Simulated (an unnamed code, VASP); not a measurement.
Two plane-wave programs on MoSe

The input POSCAR:

```
MoSe
1.0
    0.0000000000      2.8314484773      2.8314484773
    2.8314484773      0.0000000000      2.8314484773
    2.8314484773      2.8314484773      0.0000000000
Mo Se
1 1
Direct
    0.0000000000      0.0000000000      0.0000000000
    0.2500000000      0.2500000000      0.2500000000
```

Contents of INCAR.step1:

```
PREC = Accurate
ENCUT = 520
ISMEAR = 0
SIGMA = 0.05
LREAL = False
LASPH = True
NELM = 80
NBANDS = 17
GGA = PE
ALGO = Normal
EDIFF = 1E-4
LWAVE = True
LCHARG = False
```

Contents of INCAR.step2:

```
PREC = Accurate
ENCUT = 520
EDIFF = 1E-6
ISMEAR = 0
SIGMA = 0.05
LREAL = False
LASPH = True
NELM = 80
ALGO = Normal
ISIF = 2
LWAVE = False
LCHARG = True
METAGGA = R2SCAN
LMIXTAU = True
LELF = True
LVHAR = True
NBANDS = 17
ISTART = 1
```

File KPOINTS:

```
regular mesh
0
Gamma
  10 10 10
```

Input for the unnamed code:

```yaml
crystal:
  lattice:
    - [0.0, 2.8314484773, 2.8314484773]
    - [2.8314484773, 0.0, 2.8314484773]
    - [2.8314484773, 2.8314484773, 0.0]
  atoms:
    - { symbol: Mo, position: [0.0, 0.0, 0.0] }
    - { symbol: Se, position: [0.25, 0.25, 0.25] }
basis:
  ecutwfc: 500
  ecutrho_ratio: 4
kpoints:
  mp_grid: { grid: [10, 10, 10] }
hamiltonian:
  xc: r2scan
scf:
  occupations: { method: gaussian, width: 0.05 }
output:
  forces: true
  stress: true
  eigenvalues: true
```

Alike in both runs: task single point; functional r2SCAN; k mesh 10 × 10 × 10; occupations gaussian, width 0.05 eV; no spin polarisation.

|  | VASP | unnamed code |
| --- | --- | --- |
| version | VASP 6.6.1 | unnamed code |
| potentials or method | VASP PAW PBE potentials, release 64 (Mo_sv, Se) | scalar-relativistic, plane waves, PAW |
| plane-wave cutoff (eV) | 520 | 500 |
| valence electrons in the cell | 20 | 30 |

|  | VASP | unnamed code | unnamed code less VASP |
| --- | --- | --- | --- |
| gap on the k mesh at the Fermi level (eV) | none | none | - |
| pressure (GPa) | -2.4 | -2.6 | -0.15 |

VASP's potentials were made for PBE, not for r2SCAN. A gap of «none» marks a metal or a gap that the smearing closes. VASP's potentials hold 20 valence electrons a cell and the unnamed code's 30, so a difference there can come from the potentials and not from the codes.

Cost of the runs:

- unnamed code: 3.5 s of wall time on 2 threads of an Arm Neoverse V2, started by `dft run input.yaml --threads 2 --pin off --max-ram 2662MiB --backend cpu --events-out ev --progress --plain --runs-dir out`.

Each run was timed once on a host shared with other jobs, which can slow it. A time includes anything else that the run computed. The unnamed code was a development build.
